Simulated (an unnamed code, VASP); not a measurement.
**Two plane-wave programs on Zn**

```xyz
1
Lattice="0.0000 3.1984 3.1984 3.1984 0.0000 3.1984 3.1984 3.1984 0.0000" Properties=species:S:1:pos:R:3 pbc="T T T"
Zn    0.0000    0.0000    0.0000
```

Alike in both runs: task relaxation of cell and atoms; functional PBE; k mesh 6 × 6 × 6; occupations gaussian, width 0.02 eV; no spin polarisation.

```csv
,VASP,unnamed code
version,VASP 6.6.1,unnamed code
potentials or method,"VASP PAW PBE potentials, release 64 (Zn), cutoff 500 eV","scalar-relativistic, plane waves, PAW"
valence electrons in the cell,12,12
```

|  | VASP | unnamed code | unnamed code less VASP |
| --- | --- | --- | --- |
| gap on the k mesh at the Fermi level, each at its own relaxed structure (eV) | none | none | - |
| relaxed volume (Å³/atom) | 15.07 | 15.00 | -0.066 |
| relaxed cell length with the largest relative difference (Å) | 2.772 | 2.768 | -0.0041 |

A gap of «none» marks a metal or a gap that the smearing closes.

Noted on VASP's run: the volume moved by over 15 %.

Time and hardware:

|  | VASP | unnamed code |
| --- | --- | --- |
| wall time | not given | 4.7 s |
| run on | 1 core | 2 threads |
| processor | Intel Xeon Platinum 8488C (Sapphire Rapids) | Intel Xeon Platinum 8488C (Sapphire Rapids) |
| launch command | `mpirun -np 1 vasp_std > vasp.out` | `dft run input.yaml --threads 2 --pin off --max-ram 5120MiB --backend cpu --events-out ev --progress --plain --runs-dir out` |

Each time is that of a single run on a host shared with other jobs, which can slow it. The unnamed code's time covers its whole relaxation, of 14 steps. The unnamed code was a development build.
